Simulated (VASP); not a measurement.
# HfGe in VASP: a series of runs

HfGe is run at these levels: PBE; tasks: single point.

All numbers are computed with VASP 6.6.1; they aren't measurements. Logs are shortened: lines on timing, memory, paths and dates and some standing lists are left out, and cuts for length are marked.

### 1 The cell of the first run

Symmetry: P4/mmm, No. 123, tetragonal system. The conventional cell has a = 3.241 Å, b = 3.241 Å, c = 4.136 Å, α = 90.00°, β = 90.00°, γ = 90.00°. Hf (site symmetry 4/mmm) has 4 Ge at 2.29 Å within 3.0 Å. Within 3.0 Å of Ge (site symmetry 4/mmm) lie 4 Hf at 2.29 Å.

### 2 Single point, PBE (volume scaled by 1.02)

Input file INCAR:

```
SYSTEM = HfGe
PREC = Accurate
ENCUT = 520
EDIFF = 1E-6
ISMEAR = -1
SIGMA = 0.05
LREAL = .FALSE.
LASPH = .TRUE.
NELM = 80
ALGO = Normal
ISIF = 2
LWAVE = .FALSE.
LCHARG = .FALSE.
GGA = PE
NBANDS = 19
```

Input file KPOINTS:

```
Automatic mesh
0
G
  8 8 7
  0 0 0
```

Input file POSCAR:

```
HfGe
1.0
    3.2409889128      0.0000000000      0.0000000000
    0.0000000000      3.2409889128      0.0000000000
    0.0000000000      0.0000000000      4.1356366234
Hf Ge
1 1
Direct
    0.5000000000      0.5000000000      0.0000000000
    0.0000000000      0.0000000000      0.0000000000
```

Potentials or basis: VASP PAW PBE potentials, release 64 (Hf_pv, Ge_d).

Launch:

```
> cat potpaw_PBE.64/Hf_pv/POTCAR potpaw_PBE.64/Ge_d/POTCAR > POTCAR
> mpirun -np 1 vasp_std > vasp.out
```

OUTCAR:

```text
SYSTEM = HfGe
   PREC = Accurate
   ENCUT = 520
   EDIFF = 1E-6
   ISMEAR = -1
   LREAL = .FALSE.
   LASPH = .TRUE.
   NELM = 80
   ISIF = 2
   GGA = PE

 ion  position               nearest neighbor table
   1  0.500  0.500  0.000-   2 2.29   2 2.29   2 2.29   2 2.29
   2  0.000  0.000  0.000-   1 2.29   1 2.29   1 2.29   1 2.29

  LATTYP: Found a simple tetragonal cell.
 ALAT       =     3.2409889128
 C/A-ratio  =     1.2760415832

  Lattice vectors:

 A1 = (   3.2409889128,   0.0000000000,   0.0000000000)
 A2 = (   0.0000000000,   3.2409889128,   0.0000000000)
 A3 = (   0.0000000000,   0.0000000000,   4.1356366234)

Analysis of symmetry for initial positions (statically):
=====================================================================
 Subroutine PRICEL returns:
 Original cell was already a primitive cell.

 Routine SETGRP: Setting up the symmetry group for a
 simple tetragonal supercell.

 Subroutine GETGRP returns: Found 16 space group operations
 (whereof 16 operations were pure point group operations)
 out of a pool of 16 trial point group operations.

The static configuration has the point symmetry D_4h.

Analysis of symmetry for dynamics (positions and initial velocities):
=====================================================================
 Subroutine PRICEL returns:
 Original cell was already a primitive cell.

 Routine SETGRP: Setting up the symmetry group for a
 simple tetragonal supercell.

 Subroutine GETGRP returns: Found 16 space group operations
 (whereof 16 operations were pure point group operations)
 out of a pool of 16 trial point group operations.

The dynamic configuration has the point symmetry D_4h.

 Subroutine INISYM returns: Found 16 space group operations
 (whereof 16 operations are pure point group operations),
 and found     1 'primitive' translations

----------------------------------------------------------------------------------------

                                     Primitive cell

  volume of cell :      43.4408

  direct lattice vectors                    reciprocal lattice vectors
     3.240988913  0.000000000  0.000000000     0.308547800  0.000000000  0.000000000
     0.000000000  3.240988913  0.000000000     0.000000000  0.308547800  0.000000000
     0.000000000  0.000000000  4.135636623     0.000000000  0.000000000  0.241800741

  length of vectors
     3.240988913  3.240988913  4.135636623     0.308547800  0.308547800  0.241800741

  position of ions in fractional coordinates (direct lattice)
     0.500000000  0.500000000  0.000000000
     0.000000000  0.000000000  0.000000000

  ion indices of the primitive-cell ions
   primitive index   ion index
                 1           1
                 2           2

----------------------------------------------------------------------------------------

 KPOINTS: Automatic mesh

Automatic generation of k-mesh.
 Grid dimensions read from file:
 generate k-points for:    8    8    7

 Generating k-lattice:

  Cartesian coordinates                     Fractional coordinates (reciprocal lattice)
     0.038568475  0.000000000  0.000000000     0.125000000  0.000000000  0.000000000
     0.000000000  0.038568475  0.000000000     0.000000000  0.125000000  0.000000000
     0.000000000  0.000000000  0.034542963     0.000000000  0.000000000  0.142857143

  Length of vectors
     0.038568475  0.038568475  0.034542963

  Shift w.r.t. Gamma in fractional coordinates (k-lattice)
     0.000000000  0.000000000  0.000000000

 Subroutine IBZKPT returns following result:
 ===========================================

 Found     60 irreducible k-points:

 Following reciprocal coordinates:
            Coordinates               Weight
  0.000000  0.000000  0.000000      1.000000
  0.125000  0.000000  0.000000      4.000000
  0.250000  0.000000  0.000000      4.000000
  0.375000  0.000000  0.000000      4.000000
  0.500000  0.000000  0.000000      2.000000
  0.125000  0.125000  0.000000      4.000000
[... 16 lines left out ...]
  0.375000  0.125000  0.142857     16.000000
  0.500000  0.125000  0.142857      8.000000
 [... further k-points ...]
   k-points           NKPTS =     60   k-points in BZ     NKDIM =     60   number of bands    NBANDS=     19
   number of dos      NEDOS =    301   number of ions     NIONS =      2
   total plane-waves  NPLWV =  18432
   dimension x,y,z NGX =    24 NGY =   24 NGZ =   32
   dimension x,y,z NGXF=    48 NGYF=   48 NGZF=   64
   ions per type =               1   1
   NGX,Y,Z   is equivalent  to a cutoff of  12.31, 12.31, 12.86 a.u.
   NGXF,Y,Z  is equivalent  to a cutoff of  24.62, 24.62, 25.73 a.u.
 SYSTEM =  HfGe
   PREC   = accura    normal or accurate (medium, high low for compatibility)
   ISTART =      0    job   : 0-new  1-cont  2-samecut
   ICHARG =      2    charge: 1-file 2-atom 10-const
   ISPIN  =      1    spin polarized calculation?
   LNONCOLLINEAR =      F non collinear calculations
   LSORBIT =      F    spin-orbit coupling
   LASPH  =      T    aspherical Exc in radial PAW
   ENCUT  =  520.0 eV  38.22 Ry    6.18 a.u.   6.03  6.03  7.69*2*pi/ulx,y,z
   NELM   =     80;   NELMIN=  2; NELMDL= -5     # of ELM steps
   EDIFF  = 0.1E-05   stopping-criterion for ELM
   LREAL  =      F    real-space projection
   EDIFFG = 0.1E-04   stopping-criterion for IOM
   NSW    =      0    number of steps for IOM
   IBRION =     -1    ionic relax: 0-MD 1-quasi-New 2-CG
   NFREE  =      0    steps in history (QN), initial steepest desc. (CG)
   ISIF   =      2    stress and relaxation
   ISYM   =      2    0-nonsym 1-usesym 2-fastsym
   POTIM  = 0.5000    time-step for ionic-motion
   TEBEG  =    0.0;   TEEND  =   0.0 temperature during run
   PSTRESS=    0.0 pullay stress
   NELECT =      24.0000    total number of electrons
   NUPDOWN=      -1.0000    fix difference up-down
   EMIN   =  10.00;   EMAX   =-10.00  energy-range for DOS
   EFERMI =   0.00;   METHOD = LEGACY
   ISMEAR =    -1;   SIGMA  =   0.05  broadening in eV -4-tet -1-fermi 0-gaus
   EFERMI_NEDOS =   21; number of points for ismear=-14 and -15
   IALGO  =     38    algorithm
   IMIX   =      4    mixing-type and parameters
     AMIX     =   0.40;   BMIX     =  1.00
     AMIX_MAG =   1.60;   BMIX_MAG =  1.00
  volume/ion in A,a.u.               =      21.72       146.58
  Fermi-wavevector in a.u.,A,eV,Ry     =   1.343320  2.538506 24.551824  1.804508
  Thomas-Fermi vector in A             =   2.471403
   LORBIT       =      0    0 simple, 1 ext, 2 COOP (PROOUT), +10 PAW based schemes
   GGA     = PE    functional components
[... 5 lines left out ...]
 non-spin polarized calculation
  energy-cutoff  :      520.00
  volume of cell :       43.44
 maximum number of plane-waves:      1188
   NGX = 13   NGY = 13   NGZ = 15

 number of electron      23.9999995 magnetization

 Free energy of the ion-electron system (eV)
  ---------------------------------------------------
  ext. energy  EPLUGINS =         0.00000000
  ---------------------------------------------------
  free energy    TOTEN  =       -10.71667291 eV

  energy without entropy =      -10.70340971  energy(sigma->0) =      -10.71004131

 E-fermi :   4.4060     XC(G=0): -10.3779

 val. band max:        4.4015507646   @ k =   0.5000   0.0000   0.0000
 cond. band min:       4.4075581394   @ k =   0.0000   0.0000   0.0000
 fundamental gap:      0.0060073748
 Fermi energy:         4.4060279966

 k-point     1 :       0.0000    0.0000    0.0000
  band No.  band energies     occupation
      1     -25.8502      2.00000
      2     -25.3701      2.00000
      3     -25.3701      2.00000
      4     -19.2180      2.00000
      5     -19.1178      2.00000
      6     -19.0676      2.00000
[... 11 lines left out ...]
     18      13.5956      0.00000
     19      15.4611      0.00000

 k-point     2 :       0.1250    0.0000    0.0000
  band No.  band energies     occupation
      1     -25.8457      2.00000
      2     -25.4600      2.00000
      3     -25.3869      2.00000
      4     -19.1691      2.00000
      5     -19.1027      2.00000
      6     -19.0480      2.00000
[... 11 lines left out ...]
     18      13.3118      0.00000
     19      16.3345      0.00000

 k-point     3 :       0.2500    0.0000    0.0000
  band No.  band energies     occupation
      1     -25.8348      2.00000
      2     -25.6692      2.00000
      3     -25.4268      2.00000
      4     -19.0691      2.00000
      5     -19.0503      2.00000
      6     -19.0165      2.00000
[... 11 lines left out ...]
     18      13.8722      0.00000
     19      16.1906      0.00000

 k-point     4 :       0.3750    0.0000    0.0000
  band No.  band energies     occupation
      1     -25.8686      2.00000
      2     -25.8238      2.00000
      3     -25.4657      2.00000
      4     -19.0374      2.00000
      5     -19.0147      2.00000
      6     -19.0100      2.00000
[... 11 lines left out ...]
     18      14.4838      0.00000
     19      15.4291      0.00000

 k-point     5 :       0.5000    0.0000    0.0000
  band No.  band energies     occupation
      1     -25.9486      2.00000
      2     -25.8193      2.00000
      3     -25.4815      2.00000
      4     -19.0245      2.00000
      5     -19.0139      2.00000
      6     -19.0084      2.00000
[... 11 lines left out ...]
     18      13.1898      0.00000
     19      14.1363      0.00000
[... 334 lines left out ...]
      2     -25.5042      2.00000
      3     -25.4337      2.00000
      4     -19.1548      2.00000
      5     -19.0885      2.00000
      6     -19.0222      2.00000
[... 11 lines left out ...]
     18      13.7435      0.00000
     19      16.1118      0.00000

 k-point    22 :       0.2500    0.1250    0.1429
  band No.  band energies     occupation
      1     -25.8332      2.00000
      2     -25.6746      2.00000
      3     -25.4790      2.00000
      4     -19.0992      2.00000
      5     -19.0557      2.00000
      6     -19.0233      2.00000
[... 11 lines left out ...]
     18      13.1361      0.00000
     19      14.6704      0.00000

 k-point    23 :       0.3750    0.1250    0.1429
  band No.  band energies     occupation
      1     -25.8508      2.00000
      2     -25.8210      2.00000
      3     -25.5111      2.00000
      4     -19.0372      2.00000
      5     -19.0209      2.00000
      6     -19.0110      2.00000
[... 11 lines left out ...]
     18      13.2370      0.00000
     19      14.4636      0.00000

 k-point    24 :       0.5000    0.1250    0.1429
  band No.  band energies     occupation
      1     -25.9225      2.00000
      2     -25.8160      2.00000
      3     -25.5237      2.00000
      4     -19.0209      2.00000
      5     -19.0179      2.00000
      6     -19.0131      2.00000
[... 11 lines left out ...]
     18      12.1463      0.00000
     19      14.2999      0.00000

 [... further k-points ...]
[... 5 lines left out ...]
  --------------------------------------------------------------------------------------
  -------------------------------------------------------------------------------------
  Total       23.1851574     23.1851574     -0.4417443      0.0000000      0.0000000      0.0000000
  in kB      855.1123283    855.1123283    -16.2923621      0.0000000      0.0000000      0.0000000
  external PRESSURE =     564.6440982 kB  Pullay stress =       0.0000000 kB

 VOLUME and BASIS-vectors are now :
 -----------------------------------------------------------------------------
  energy-cutoff  :      520.00
  volume of cell :       43.44
      direct lattice vectors                 reciprocal lattice vectors
     3.240988913  0.000000000  0.000000000     0.308547800  0.000000000  0.000000000
     0.000000000  3.240988913  0.000000000     0.000000000  0.308547800  0.000000000
     0.000000000  0.000000000  4.135636623     0.000000000  0.000000000  0.241800741

 POSITION                                       TOTAL-FORCE (eV/Angst)
 -----------------------------------------------------------------------------------
      1.62049      1.62049      0.00000         0.000000      0.000000      0.000000
      0.00000      0.00000      0.00000         0.000000      0.000000      0.000000
 -----------------------------------------------------------------------------------
    total drift:                                0.000000     -0.000000     -0.000000

  FREE ENERGIE OF THE ION-ELECTRON SYSTEM (eV)
  ---------------------------------------------------
  free  energy   TOTEN  =       -10.7166729087 eV

  energy  without entropy=      -10.7034097114  energy(sigma->0) =      -10.71004131
```

Wall time 14 s (1 thread of Intel Xeon 6975P-C (Granite Rapids), shared host); peak memory 0.18 GiB.

What came out:

```
Free energy            : -10.7167 eV
Pressure               : 56.5 GPa
Band gap on the k mesh : zero (band 12 reaches 6.95 eV, above the bottom of band 13 at 3.84 eV)
```

Caveat: spin-orbit coupling is left out, which moves the levels of the heavy elements.

### 3 Single point, PBE (volume scaled by 1.04)

Input file INCAR:

```
SYSTEM = HfGe
ALGO = Normal
EDIFF = 1E-6
ENCUT = 520
GGA = PE
ISIF = 2
ISMEAR = -1
LASPH = .TRUE.
LCHARG = .FALSE.
LREAL = .FALSE.
LWAVE = .FALSE.
NBANDS = 19
NELM = 60
PREC = Accurate
SIGMA = 0.05
```

Input file KPOINTS:

```
k-points
0
G
  8 8 7
  0 0 0
```

Input file POSCAR:

```
HfGe
1.0
    3.2620348851      0.0000000000      0.0000000000
    0.0000000000      3.2620348851      0.0000000000
    0.0000000000      0.0000000000      4.1624921592
Hf Ge
1 1
Direct
    0.5000000000      0.5000000000      0.0000000000
    0.0000000000      0.0000000000      0.0000000000
```

Potentials or basis: VASP PAW PBE potentials, release 64 (Hf_pv, Ge_d).

Launch:

```
> cat potpaw_PBE.64/Hf_pv/POTCAR potpaw_PBE.64/Ge_d/POTCAR > POTCAR
> mpirun -np 1 vasp_std > vasp.out
```

Wall time 14 s (1 thread of Intel Xeon 6975P-C (Granite Rapids), shared host); peak memory 0.18 GiB.

The run converged. Its results:

```
Free energy            : -11.0050 eV
Pressure               : 51.9 GPa
Band gap on the k mesh : zero (band 12 reaches 6.76 eV, above the bottom of band 13 at 3.72 eV)
```

Stress tensor (GPa, compression positive):
```
78.69  0.00  0.00
 0.00 78.69  0.00
 0.00  0.00 -1.54
```

Levels at points of the mesh, in eV from the Fermi level:
```tsv
k point	band 9	band 10	band 11	band 12	band 13	band 14	band 15	band 16
(0.00, 0.00, 0.00)	-10.67	-1.38	-1.35	-0.01	3.40	3.40	3.49	3.96
(0.50, 0.00, 0.00)	-6.83	-5.42	-1.86	-1.85	0.01	3.83	5.47	5.48
(0.50, 0.50, 0.00)	-8.60	-0.56	-0.56	0.81	0.81	0.96	2.69	6.26
```

Caveat: spin-orbit coupling is left out, which moves the levels of the heavy elements.

### 4 Single point, PBE (volume scaled by 1.06)

Input file INCAR:

```
SYSTEM = HfGe
ALGO = Normal ; EDIFF = 1E-7
ENCUT = 520 ; GGA = PE
ISIF = 2 ; ISMEAR = -1
LASPH = .TRUE. ; LCHARG = .FALSE.
LREAL = .FALSE. ; LWAVE = .FALSE.
NBANDS = 19 ; NELM = 80
PREC = Accurate ; SIGMA = 0.05
```

KPOINTS is that of step 3.

Input file POSCAR:

```
HfGe
1.0
    3.2828127375      0.0000000000      0.0000000000
    0.0000000000      3.2828127375      0.0000000000
    0.0000000000      0.0000000000      4.1890055629
Hf Ge
1 1
Direct
    0.5000000000      0.5000000000      0.0000000000
    0.0000000000      0.0000000000      0.0000000000
```

Launch:

```
> cat potpaw_PBE.64/Hf_pv/POTCAR potpaw_PBE.64/Ge_d/POTCAR > POTCAR
> mpirun -np 1 vasp_std > vasp.out
```

It took 14 s on 1 thread of Intel Xeon 6975P-C (Granite Rapids), shared host; peak memory 0.18 GiB.

The run converged. Its results:

```yaml
Free_energy: -11.2699 eV
Pressure: 47.7 GPa
Band_gap_on_the_k_mesh: zero (band 12 reaches 6.57 eV, above the bottom of band 13 at 3.62 eV)
```

Stress tensor (GPa, compression positive):
```
72.30  0.00  0.00
 0.00 72.30  0.00
 0.00  0.00 -1.47
```

Levels at points of the mesh, in eV from the Fermi level:
```csv
k point,band 8,band 9,band 10,band 11,band 12,band 13,band 14,band 15,band 16,band 17
"(0.00, 0.00, 0.00)",-23.35,-10.59,-1.33,-1.31,-0.01,3.34,3.34,3.43,3.85,3.85
"(0.50, 0.00, 0.00)",-23.24,-6.86,-5.36,-1.83,-1.80,0.03,3.76,5.37,5.43,6.93
"(0.50, 0.50, 0.00)",-23.32,-8.53,-0.62,-0.62,0.81,0.81,0.94,2.66,6.08,6.29
```

Caveat: spin-orbit coupling is left out, which moves the levels of the heavy elements.

(Part 1 of 2 ends here.)
